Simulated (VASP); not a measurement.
The system is MgO.

```
Mg O
1.0
     0.00000    2.24070    2.33781
     2.24070    0.00000    2.33781
     2.24070    2.24070    0.00000
Mg O
1 1
Direct
  0.00000 0.00000 0.00000
  0.25000 0.25000 0.25000
```

This cell differs from its parent crystal: epitaxial xy strain -1.8%.

Base run:

* Program: VASP 6.6.1
* Functional: r2SCAN
* Potentials or basis: VASP PAW PBE potentials, release 64 (Mg, O)
* Cutoff: 520 eV
* k mesh: 10 × 10 × 10
* Occupations: gaussian, width 0.01 eV
* Spin: no spin polarisation

Its results: band gap on the k mesh 4.34 eV (least direct gap 4.36 eV); pressure 1.0 GPa.

Task: The run is repeated on the same cell with these changes: functional from r2SCAN to HSE06; k mesh from 10 × 10 × 10 to 6 × 6 × 6. What comes out?

Result: Band gap on the k mesh 5.28 eV; pressure 1.4 GPa.

Several settings changed at once.

Caveats: the structure was generated, so it needn't be the stable form of MgO; the PAW data sets were made with another functional, which shifts forces and pressure a little.

A k mesh can miss the band edges.

Wall-clock times with 2 atoms in the input: r2SCAN single point, 73 s; HSE06 single point, 28 min. They ran on one MPI rank of Intel Xeon Platinum 8259CL (Skylake/Cascade Lake). Launch command: `mpirun -np 1 vasp_std > vasp.out`. Each time covers all that its run computed. The hosts were shared, so the times are rough.
